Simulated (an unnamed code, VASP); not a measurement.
# MgSn2N2: VASP beside the unnamed code

File INCAR:

```
PREC = Accurate ; ENCUT = 520
EDIFF = 1E-6 ; ISMEAR = 0
SIGMA = 0.1 ; LREAL = F
LASPH = T ; NELM = 100
ALGO = Normal ; ISIF = 2
LWAVE = F ; LCHARG = F
GGA = PE ; NBANDS = 28
```

File KPOINTS:

```
regular mesh
0
Gamma
  6 6 6
```

The input POSCAR:

```
MgSn2N2
1.0
    2.6879283600      1.5518761600      3.6917809000
   -2.6879283600      1.5518761600      3.6917809000
    0.0000000000     -3.1037523300      3.6917809000
Mg Sn N
1 2 2
Direct
    0.2305416200      0.2305416200      0.2305416200
    0.0535745200      0.0535745200      0.0535745200
    0.8064610900      0.8064610900      0.8064610900
    0.6680905300      0.6680905300      0.6680905300
    0.5241952200      0.5241952200      0.5241952200
```

Input for the unnamed code:

```yaml
crystal:
  lattice:
    - [2.68792836, 1.55187616, 3.6917809]
    - [-2.68792836, 1.55187616, 3.6917809]
    - [0.0, -3.10375233, 3.6917809]
  atoms:
    - { symbol: Mg, position: [0.23054162, 0.23054162, 0.23054162] }
    - { symbol: Sn, position: [0.05357452, 0.05357452, 0.05357452] }
    - { symbol: Sn, position: [0.80646109, 0.80646109, 0.80646109] }
    - { symbol: "N", position: [0.66809053, 0.66809053, 0.66809053] }
    - { symbol: "N", position: [0.52419522, 0.52419522, 0.52419522] }
basis:
  ecutwfc: 420
kpoints:
  mp_grid: { grid: [6, 6, 6] }
hamiltonian:
  xc: pbe
scf:
  occupations: { method: gaussian, width: 0.1 }
  lower_state_search: "off"
output:
  forces: true
  stress: true
  eigenvalues: true
```

Alike in both runs: task single point; functional PBE; k mesh 6 × 6 × 6; occupations gaussian, width 0.1 eV; no spin polarisation.

|  | VASP | unnamed code |
| --- | --- | --- |
| version | VASP 6.6.1 | unnamed code |
| potentials or method | VASP PAW PBE potentials, release 64 (Mg, Sn_d, N) | scalar-relativistic, plane waves, PAW |
| plane-wave cutoff (eV) | 520 | 420 |
| valence electrons in the cell | 40 | 48 |

```csv
,VASP,unnamed code,unnamed code less VASP
gap on the k mesh at the Fermi level (eV),none,none,-
rms of the force components (eV/Å),11.253,11.992,+0.7384
```

Atom by atom the forces differ by 0.853 eV/Å (rms over components). A gap of «none» marks a metal or a gap that the smearing closes. VASP's potentials hold 40 valence electrons a cell and the unnamed code's 48, so a difference there can come from the potentials and not from the codes.

How long it took:

|  | VASP | unnamed code |
| --- | --- | --- |
| wall time | not given | 9.1 s |
| run on | 1 core | 1 thread |
| processor | Intel Xeon Platinum 8375C (Ice Lake) | Intel Xeon at 2.7 GHz |
| launch command | `mpirun -np 1 vasp_std > vasp.out` | `dft run input.yaml --threads 1 --pin off --max-ram 2560MiB --backend cpu --events-out ev --progress --plain --runs-dir out` |

Each run was timed once on a shared host, so it is rough. A time includes anything else that the run computed. The unnamed code was a development build. These times show the scale of the cost.
